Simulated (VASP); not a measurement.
Here is a VASP 6.6.1 calculation.

The input INCAR:

```
SYSTEM = Si2Ni
ALGO = Normal
EDIFF = 1E-6
ENCUT = 600
GGA = PS
GGA_COMPAT = .FALSE.
ISIF = 2
ISMEAR = 1
LASPH = .TRUE.
LCHARG = .FALSE.
LMAXMIX = 4
LORBIT = 11
LORBMOM = .TRUE.
LREAL = .FALSE.
LSORBIT = .TRUE.
LWAVE = .FALSE.
MAGMOM = 0 0 0 0 0 0 1.061 1.061 0
NBANDS = 31
NELM = 200
PREC = Accurate
SIGMA = 0.1
```

File KPOINTS:

```
k-points
0
G
  5 5 5
  0 0 0
```

File POSCAR:

```
Si2Ni
1.0
    0.0000000000      2.7030000000      2.7030000000
    2.7030000000      0.0000000000      2.7030000000
    2.7030000000      2.7030000000      0.0000000000
Si Ni
2 1
Direct
    0.2500000000      0.2500000000      0.2500000000
    0.7500000000      0.7500000000      0.7500000000
    0.0000000000      0.0000000000      0.0000000000
```

Potentials or basis: VASP PAW PBE potentials, release 64 (Si, Ni).

Command:

```console
$ cat potpaw_PBE.64/Si/POTCAR potpaw_PBE.64/Ni/POTCAR > POTCAR
$ mpirun -np 1 vasp_ncl > vasp.out
```

Question: What does it give for the pressure?

Answer: -0.7 GPa.

Question: Predict the net moment.

Answer: 0.00 μB per cell.

Moments on the atoms (μB; x, y, z):
```
Si  0.00 0.00 0.00
Si  0.00 0.00 0.00
Ni  0.00 0.00 0.00
```

Caveat: the k points lie up to 0.40 Å⁻¹ apart; the PAW data sets were made with another functional, which shifts forces and pressure a little.

Timing: the PBEsol single point with spin-orbit coupling behind this (3 atoms in its input) took 2.6 min (wall time) on one MPI rank of Intel Xeon (Emerald Rapids). The host was shared with other jobs.
